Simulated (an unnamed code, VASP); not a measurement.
## One calculation of NaHf, two programs

```
Na Hf
1.0
     5.35509    0.00000    0.00000
     0.00000    2.89019    0.00000
     0.00000    0.00000    6.72343
Na Hf
2 2
Direct
  0.75000 0.00000 0.62770
  0.25000 0.00000 0.37230
  0.75000 0.50000 0.09213
  0.25000 0.50000 0.90787
```

Alike in both runs: functional PBE; k mesh 10 × 16 × 8; occupations gaussian, width 0.1 eV; no spin polarisation.

The unnamed code relaxed the structure, and its values are those at the end. VASP's run is a single point on that final structure, the one shown.

|  | VASP | unnamed code |
| --- | --- | --- |
| version | VASP 6.6.1 | unnamed code |
| potentials or method | VASP PAW PBE potentials, release 64 (Na_pv, Hf_pv) | scalar-relativistic, plane waves, PAW |
| plane-wave cutoff (eV) | 520 | 420 |
| valence electrons in the cell | 34 | 70 |

The unnamed code gave:

```
gap on the k mesh at the Fermi level (eV) : none
pressure (GPa)                            : 0.0
rms of the force components (eV/Å)        : 0.001
```

Problem. Estimate VASP's values.

Solution. gap on the k mesh at the Fermi level (eV): none; pressure (GPa): -0.1; rms of the force components (eV/Å): 0.006.

A gap of «none» marks a metal or a gap that the smearing closes. The functional is the same, so the differences come from potentials, cutoffs and numerics. VASP's potentials hold 34 valence electrons a cell and the unnamed code's 70, so a difference there can come from the potentials and not from the codes.

Neither program's run includes spin-orbit coupling.

How long it took:

- unnamed code: 209 s of wall time on 1 thread of an Intel Xeon 6975P-C (Granite Rapids), started by `dft run input.yaml --threads 1 --pin off --max-ram 2560MiB --backend cpu --events-out ev --progress --plain --runs-dir out`.

Each run was timed once on a host shared with other jobs, which can slow it. The unnamed code's time covers its whole relaxation, of 6 steps. The unnamed code was a development build.
